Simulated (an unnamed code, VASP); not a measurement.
## Be2SO3 in VASP and in the unnamed code

```xyz
6
Lattice="5.1445 0.0000 0.0000 -2.5723 4.4553 0.0000 0.0000 0.0000 3.1279" Properties=species:S:1:pos:R:3 pbc="T T T"
Be    0.0000    2.9702    1.5640
Be    2.5723    1.4851    1.5640
S     0.0000    0.0000    1.5640
O     2.5723    0.0000    1.5640
O    -1.2861    2.2277    1.5640
O     1.2861    2.2277    1.5640
```

Alike in both runs: task relaxation of cell and atoms; functional PBE; k mesh 6 × 6 × 6; occupations gaussian, width 0.1 eV; no spin polarisation.

|  | VASP | unnamed code |
| --- | --- | --- |
| version | VASP 6.6.1 | unnamed code |
| potentials or method | VASP PAW PBE potentials, release 64 (Be, S, O) | scalar-relativistic, plane waves, PAW |
| plane-wave cutoff (eV) | 600 | 420 |
| valence electrons in the cell | 28 | 28 |

The unnamed code gave:

| Quantity | Value |
| --- | --- |
| gap on the k mesh at the Fermi level, each at its own relaxed structure (eV) | none |
| relaxed volume (Å³/atom) | 12.20 |
| relaxed length of the cell vector where the two differ most in proportion (Å) | 3.191 |

Problem. What did VASP give for the same quantities?

Solution. gap on the k mesh at the Fermi level, each at its own relaxed structure (eV): none; relaxed volume (Å³/atom): 12.06; relaxed length of the cell vector where the two differ most in proportion (Å): 3.158.

A gap of «none» marks a metal or a gap that the smearing closes.

Run times:

|  | VASP | unnamed code |
| --- | --- | --- |
| wall time | not given | 16 s |
| run on | 1 core | 1 thread |
| processor | Intel Xeon 6975P-C (Granite Rapids) | Intel Xeon at 2.5 GHz (Skylake/Cascade Lake) |
| launch command | `mpirun -np 1 vasp_std > vasp.out` | `dft run input.yaml --threads 1 --pin off --max-ram 2560MiB --backend cpu --events-out ev --progress --plain --runs-dir out` |

Each run was timed once on a shared host, so it is rough. The unnamed code's time covers its whole relaxation, of 3 steps. The unnamed code was a development build. These times show the scale of the cost.
